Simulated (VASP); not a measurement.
# Ge (P6_3/mmc) in VASP: further runs

Ge is run at these levels: r2SCAN; tasks: single point.

Program: VASP 6.6.1. These are calculated values, not measurements. Logs are shortened: lines on timing, memory, paths and dates and some standing lists are left out, and cuts for length are marked.

**1. The cell of the first run**

It takes space group P6_3/mmc (No. 194, hexagonal). The conventional cell has a = 3.996 Å, b = 3.996 Å, c = 6.602 Å, α = 90.00°, β = 90.00°, γ = 120.00°. Within 3.2 Å of Ge (site symmetry 3m) lie 4 Ge at 2.45 to 2.47 Å.

This isn't the form of Ge at room conditions, which is diamond.

**2. Single point, r2SCAN**

Contents of POSCAR:

```
Ge
1.0
    3.9959443941      0.0000000000      0.0000000000
   -1.9979721971      3.4605893574      0.0000000000
    0.0000000000      0.0000000000      6.6020036165
Ge
4
Direct
    0.3333333333      0.6666666667      0.0629642790
    0.6666666667      0.3333333333      0.5629642790
    0.3333333333      0.6666666667      0.4370357210
    0.6666666667      0.3333333333      0.9370357210
```

Contents of INCAR.step1:

```
ALGO = Normal
EDIFF = 1E-4
ENCUT = 520
GGA = PE
ISMEAR = 0
LASPH = True
LCHARG = False
LREAL = False
LWAVE = True
NBANDS = 36
NELM = 80
PREC = Accurate
SIGMA = 0.1
```

Contents of INCAR.step2:

```
ALGO = Normal
EDIFF = 1E-6
ENCUT = 520
ISIF = 2
ISMEAR = 0
ISTART = 1
LASPH = True
LCHARG = True
LELF = True
LMIXTAU = True
LREAL = False
LVHAR = True
LWAVE = False
METAGGA = R2SCAN
NBANDS = 36
NELM = 80
PREC = Accurate
SIGMA = 0.1
```

Contents of KPOINTS:

```
k-points
0
Gamma
  12 12 6
```

Potentials or basis: VASP PAW PBE potentials, release 64 (Ge_d).

Launch:

```sh
$ cat potpaw_PBE.64/Ge_d/POTCAR > POTCAR
$ cp INCAR.step1 INCAR
$ mpirun -np 1 vasp_std > vasp.out
$ cp INCAR.step2 INCAR
$ mpirun -np 1 vasp_std > vasp.out
```

OUTCAR:

```text
EDIFF = 1E-6
   ENCUT = 520
   ISIF = 2
   ISMEAR = 0
   ISTART = 1
   LASPH = True
   LREAL = False
   METAGGA = R2SCAN
   NELM = 80
   PREC = Accurate

 ion  position               nearest neighbor table
   1  0.333  0.667  0.063-   4 2.45   4 2.45   4 2.45   3 2.47
   2  0.667  0.333  0.563-   3 2.45   3 2.45   3 2.45   4 2.47
   3  0.333  0.667  0.437-   2 2.45   2 2.45   2 2.45   1 2.47
   4  0.667  0.333  0.937-   1 2.45   1 2.45   1 2.45   2 2.47

  LATTYP: Found a hexagonal cell.
 ALAT       =     3.9959443941
 C/A-ratio  =     1.6521760479

  Lattice vectors:

 A1 = (   3.9959443941,   0.0000000000,   0.0000000000)
 A2 = (  -1.9979721971,   3.4605893574,   0.0000000000)
 A3 = (   0.0000000000,   0.0000000000,   6.6020036165)

Analysis of symmetry for initial positions (statically):
=====================================================================
 Subroutine PRICEL returns:
 Original cell was already a primitive cell.

 Routine SETGRP: Setting up the symmetry group for a
 hexagonal supercell.

 Subroutine GETGRP returns: Found 24 space group operations
 (whereof 12 operations were pure point group operations)
 out of a pool of 24 trial point group operations.

The static configuration has the point symmetry D_3d.
 The point group associated with its full space group is D_6h.

Analysis of symmetry for dynamics (positions and initial velocities):
=====================================================================
 Subroutine PRICEL returns:
 Original cell was already a primitive cell.

 Routine SETGRP: Setting up the symmetry group for a
 hexagonal supercell.

 Subroutine GETGRP returns: Found 24 space group operations
 (whereof 12 operations were pure point group operations)
 out of a pool of 24 trial point group operations.

The dynamic configuration has the point symmetry D_3d.
 The point group associated with its full space group is D_6h.

 Subroutine INISYM returns: Found 24 space group operations
 (whereof 12 operations are pure point group operations),
 and found     1 'primitive' translations

----------------------------------------------------------------------------------------

                                     Primitive cell

  volume of cell :      91.2946

  direct lattice vectors                    reciprocal lattice vectors
     3.995944394  0.000000000  0.000000000     0.250253733  0.144484060  0.000000000
    -1.997972197  3.460589357  0.000000000     0.000000000  0.288968120  0.000000000
     0.000000000  0.000000000  6.602003617     0.000000000  0.000000000  0.151469169

  length of vectors
     3.995944394  3.995944394  6.602003617     0.288968120  0.288968120  0.151469169

  position of ions in fractional coordinates (direct lattice)
     0.333333333  0.666666667  0.062964279
     0.666666667  0.333333333  0.562964279
     0.333333333  0.666666667  0.437035721
     0.666666667  0.333333333  0.937035721

  ion indices of the primitive-cell ions
   primitive index   ion index
                 1           1
                 2           2
                 3           3
                 4           4

----------------------------------------------------------------------------------------

 KPOINTS: k-points

Automatic generation of k-mesh.
 Grid dimensions read from file:
 generate k-points for:   12   12    6

 Generating k-lattice:

  Cartesian coordinates                     Fractional coordinates (reciprocal lattice)
     0.020854478  0.012040338  0.000000000     0.083333333  0.000000000  0.000000000
     0.000000000  0.024080677  0.000000000     0.000000000  0.083333333  0.000000000
     0.000000000  0.000000000  0.025244861     0.000000000  0.000000000  0.166666667

  Length of vectors
     0.024080677  0.024080677  0.025244861

  Shift w.r.t. Gamma in fractional coordinates (k-lattice)
     0.000000000  0.000000000  0.000000000

 Subroutine IBZKPT returns following result:
 ===========================================

 Found     76 irreducible k-points:

 Following reciprocal coordinates:
            Coordinates               Weight
  0.000000  0.000000  0.000000      1.000000
  0.083333  0.000000  0.000000      6.000000
  0.166667 -0.000000  0.000000      6.000000
  0.250000  0.000000  0.000000      6.000000
  0.333333  0.000000  0.000000      6.000000
  0.416667  0.000000  0.000000      6.000000
[... 16 lines left out ...]
  0.250000  0.000000  0.166667     12.000000
  0.333333  0.000000  0.166667     12.000000
 [... further k-points ...]
   k-points           NKPTS =     76   k-points in BZ     NKDIM =     76   number of bands    NBANDS=     36
   number of dos      NEDOS =    301   number of ions     NIONS =      4
   total plane-waves  NPLWV =  45000
   dimension x,y,z NGX =    30 NGY =   30 NGZ =   50
   dimension x,y,z NGXF=    60 NGYF=   60 NGZF=  100
   ions per type =               4
   NGX,Y,Z   is equivalent  to a cutoff of  12.48, 12.48, 12.59 a.u.
   NGXF,Y,Z  is equivalent  to a cutoff of  24.96, 24.96, 25.18 a.u.
 SYSTEM =  unknown system
   PREC   = accura    normal or accurate (medium, high low for compatibility)
   ISTART =      1    job   : 0-new  1-cont  2-samecut
   ICHARG =      0    charge: 1-file 2-atom 10-const
   ISPIN  =      1    spin polarized calculation?
   LNONCOLLINEAR =      F non collinear calculations
   LSORBIT =      F    spin-orbit coupling
   LASPH  =      T    aspherical Exc in radial PAW
   ENCUT  =  520.0 eV  38.22 Ry    6.18 a.u.   7.43  7.43 12.28*2*pi/ulx,y,z
   NELM   =     80;   NELMIN=  2; NELMDL=  0     # of ELM steps
   EDIFF  = 0.1E-05   stopping-criterion for ELM
   LREAL  =      F    real-space projection
   EDIFFG = 0.1E-04   stopping-criterion for IOM
   NSW    =      0    number of steps for IOM
   IBRION =     -1    ionic relax: 0-MD 1-quasi-New 2-CG
   NFREE  =      0    steps in history (QN), initial steepest desc. (CG)
   ISIF   =      2    stress and relaxation
   ISYM   =      2    0-nonsym 1-usesym 2-fastsym
   POTIM  = 0.5000    time-step for ionic-motion
   TEBEG  =    0.0;   TEEND  =   0.0 temperature during run
   PSTRESS=    0.0 pullay stress
   NELECT =      56.0000    total number of electrons
   NUPDOWN=      -1.0000    fix difference up-down
   EMIN   =  10.00;   EMAX   =-10.00  energy-range for DOS
   EFERMI =   0.00;   METHOD = LEGACY
   ISMEAR =     0;   SIGMA  =   0.10  broadening in eV -4-tet -1-fermi 0-gaus
   EFERMI_NEDOS =   21; number of points for ismear=-14 and -15
   IALGO  =     38    algorithm
   IMIX   =      4    mixing-type and parameters
     AMIX     =   0.40;   BMIX     =  1.00
     AMIX_MAG =   1.60;   BMIX_MAG =  1.00
  volume/ion in A,a.u.               =      22.82       154.02
  Fermi-wavevector in a.u.,A,eV,Ry     =   1.390985  2.628580 26.325083  1.934839
  Thomas-Fermi vector in A             =   2.514867
   LORBIT       =      0    0 simple, 1 ext, 2 COOP (PROOUT), +10 PAW based schemes
   METAGGA = R2SCAN    functional components
   LHFCALC =     F    Hartree Fock is set to
   AEXX    =    0.0000 exact exchange contribution
   IVDW    =     0    specifies the selected vdW correction
   LEPSILON=     F    determine dielectric tensor
   LRPA    =     F    only Hartree local field effects (RPA)
 non-spin polarized calculation
 Gauss-broadening in eV      SIGMA  =   0.10
  energy-cutoff  :      520.00
  volume of cell :       91.29
 maximum number of plane-waves:      2491
 NGX is ok and might be reduce to    30
   NGX = 15   NGY = 15   NGZ = 25

 number of electron      56.0000055 magnetization

 Free energy of the ion-electron system (eV)
  ---------------------------------------------------
  ext. energy  EPLUGINS =         0.00000000
  ---------------------------------------------------
  free energy    TOTEN  =       -55.41892523 eV

  energy without entropy =      -55.41872122  energy(sigma->0) =      -55.41882322

 E-fermi :   4.9521     XC(G=0): -10.7724

 val. band max:        4.9014880979   @ k =   0.0000   0.0000   0.0000
 cond. band min:       4.9755228717   @ k =   0.0000   0.0000   0.0000
 fundamental gap:      0.0740347738
 Fermi energy:         4.9521021478

 k-point     1 :       0.0000    0.0000    0.0000
  band No.  band energies     occupation
      1     -20.7994      2.00000
      2     -20.7994      2.00000
      3     -20.7593      2.00000
      4     -20.7592      2.00000
      5     -20.7592      2.00000
      6     -20.7465      2.00000
[... 28 lines left out ...]
     35       9.6011      0.00000
     36      11.4834      0.00000

 k-point     2 :       0.0833    0.0000    0.0000
  band No.  band energies     occupation
      1     -20.8044      2.00000
      2     -20.8009      2.00000
      3     -20.7642      2.00000
      4     -20.7618      2.00000
      5     -20.7592      2.00000
      6     -20.7403      2.00000
[... 28 lines left out ...]
     35       9.9286      0.00000
     36      11.7864      0.00000

 k-point     3 :       0.1667   -0.0000    0.0000
  band No.  band energies     occupation
      1     -20.8127      2.00000
      2     -20.8041      2.00000
      3     -20.7733      2.00000
      4     -20.7675      2.00000
      5     -20.7583      2.00000
      6     -20.7305      2.00000
[... 28 lines left out ...]
     35      10.7828      0.00000
     36      10.9891      0.00000

 k-point     4 :       0.2500    0.0000    0.0000
  band No.  band energies     occupation
      1     -20.8183      2.00000
      2     -20.8068      2.00000
      3     -20.7829      2.00000
      4     -20.7733      2.00000
      5     -20.7544      2.00000
      6     -20.7229      2.00000
[... 28 lines left out ...]
     35      11.6181      0.00000
     36      11.9467      0.00000

 k-point     5 :       0.3333    0.0000    0.0000
  band No.  band energies     occupation
      1     -20.8194      2.00000
      2     -20.8083      2.00000
      3     -20.7921      2.00000
      4     -20.7777      2.00000
      5     -20.7470      2.00000
      6     -20.7178      2.00000
[... 655 lines left out ...]
 k-point    22 :       0.1667   -0.0000    0.1667
  band No.  band energies     occupation
      1     -20.8099      2.00000
      2     -20.8022      2.00000
      3     -20.7717      2.00000
      4     -20.7711      2.00000
      5     -20.7618      2.00000
      6     -20.7317      2.00000
[... 28 lines left out ...]
     35      10.5628      0.00000
     36      11.4106      0.00000

 k-point    23 :       0.2500    0.0000    0.1667
  band No.  band energies     occupation
      1     -20.8150      2.00000
      2     -20.8050      2.00000
      3     -20.7806      2.00000
      4     -20.7763      2.00000
      5     -20.7579      2.00000
      6     -20.7240      2.00000
[... 28 lines left out ...]
     35      11.4418      0.00000
     36      11.6866      0.00000

 k-point    24 :       0.3333    0.0000    0.1667
  band No.  band energies     occupation
      1     -20.8159      2.00000
      2     -20.8066      2.00000
      3     -20.7892      2.00000
      4     -20.7803      2.00000
      5     -20.7503      2.00000
      6     -20.7186      2.00000
[... 28 lines left out ...]
     35      12.3014      0.00000
     36      12.8670      0.00000

 [... further k-points ...]

------------------------ aborting loop because EDIFF is reached ----------------------------------------

  FORCE on cell =-STRESS in cart. coord.  units (eV):
  Direction    XX          YY          ZZ          XY          YZ          ZX
  --------------------------------------------------------------------------------------
  -------------------------------------------------------------------------------------
  Total        0.0159628      0.0159628      0.0306764     -0.0000000     -0.0000000      0.0000000
  in kB        0.2801404      0.2801404      0.5383564     -0.0000000     -0.0000000      0.0000000
  external PRESSURE =       0.3662124 kB  Pullay stress =       0.0000000 kB

 VOLUME and BASIS-vectors are now :
 -----------------------------------------------------------------------------
  energy-cutoff  :      520.00
  volume of cell :       91.29
      direct lattice vectors                 reciprocal lattice vectors
     3.995944394  0.000000000  0.000000000     0.250253733  0.144484060  0.000000000
    -1.997972197  3.460589357  0.000000000     0.000000000  0.288968120  0.000000000
     0.000000000  0.000000000  6.602003617     0.000000000  0.000000000  0.151469169

 POSITION                                       TOTAL-FORCE (eV/Angst)
 -----------------------------------------------------------------------------------
     -0.00000      2.30706      0.41569        -0.000000      0.000000      0.005513
      1.99797      1.15353      3.71669        -0.000000     -0.000000      0.005513
     -0.00000      2.30706      2.88531         0.000000      0.000000     -0.005513
      1.99797      1.15353      6.18631         0.000000     -0.000000     -0.005513
 -----------------------------------------------------------------------------------
    total drift:                               -0.000000      0.000000     -0.000000

  FREE ENERGIE OF THE ION-ELECTRON SYSTEM (eV)
  ---------------------------------------------------
  free  energy   TOTEN  =       -55.4189252263 eV

  energy  without entropy=      -55.4187212161  energy(sigma->0) =      -55.41882322
```

It took 6.6 min on 1 thread of Intel Xeon 6975P-C (Granite Rapids), shared host; peak memory 0.33 GiB.

What came out:

* Free energy: -55.4189 eV
* Pressure: 0.0 GPa
* Largest force: 0.006 eV/Å
* Band gap on the k mesh: 0.07 eV

Forces on the atoms (eV/Å):
```
Ge   0.000  0.000  0.006
Ge   0.000  0.000  0.006
Ge   0.000  0.000 -0.006
Ge   0.000  0.000 -0.006
```

Caveat: the PAW data sets were made with another functional, which shifts forces and pressure a little. A k mesh can miss the band edges.

**3. Single point, r2SCAN**

POSCAR is that of step 2.

Contents of INCAR.step1:

```
SYSTEM = Ge
PREC = Accurate
ENCUT = 520
ISMEAR = 0
SIGMA = 0.01
LREAL = .False.
LASPH = .True.
NELM = 80
NBANDS = 36
GGA = PE
ALGO = Normal
EDIFF = 1E-4
LWAVE = .True.
LCHARG = .False.
```

Contents of INCAR.step2:

```
SYSTEM = Ge
PREC = Accurate
ENCUT = 520
EDIFF = 1E-6
ISMEAR = 0
SIGMA = 0.01
LREAL = .False.
LASPH = .True.
NELM = 80
ALGO = Normal
ISIF = 2
LWAVE = .False.
LCHARG = .False.
METAGGA = R2SCAN
LMIXTAU = .True.
NBANDS = 36
ISTART = 1
```

Contents of KPOINTS:

```
regular mesh
0
Gamma
  12 12 6
  0 0 0
```

Potentials or basis: VASP PAW PBE potentials, release 64 (Ge_d).

Launch:

```sh
$ cat potpaw_PBE.64/Ge_d/POTCAR > POTCAR
$ cp INCAR.step1 INCAR
$ mpirun -np 1 vasp_std > vasp.out
$ cp INCAR.step2 INCAR
$ mpirun -np 1 vasp_std > vasp.out
```

It took 6.6 min on 1 thread of Intel Xeon 6975P-C (Granite Rapids), shared host; peak memory 0.32 GiB.

It converged, with:

```yaml
Free_energy: -55.4188 eV
Pressure: 0.0 GPa
Largest_force: 0.006 eV/Å
Band_gap_on_the_k_mesh: 0.07 eV
```

Forces in eV/Å, atoms in the order of the input:
```
Ge   0.000  0.000  0.006
Ge   0.000  0.000  0.006
Ge   0.000  0.000 -0.006
Ge   0.000  0.000 -0.006
```

Levels at points of the mesh, in eV from the valence-band top:
```
           k point  band 25  band 26  band 27  band 28  band 29  band 30  band 31  band 32
(0.00, 0.00, 0.00)    -1.68    -0.30     0.00     0.00     0.07     0.24     2.30     2.30
(0.50, 0.00, 0.00)    -4.87    -3.34    -3.02    -1.65     0.63     1.82     3.71     3.83
(0.00, 0.00, 0.50)    -1.02    -1.02    -1.02    -1.02     0.85     0.85     3.46     3.46
(0.50, 0.00, 0.50)    -2.78    -2.78    -2.65    -2.65     0.62     0.62     2.27     2.27
```

Caveat: the PAW data sets were made with another functional, which shifts forces and pressure a little.
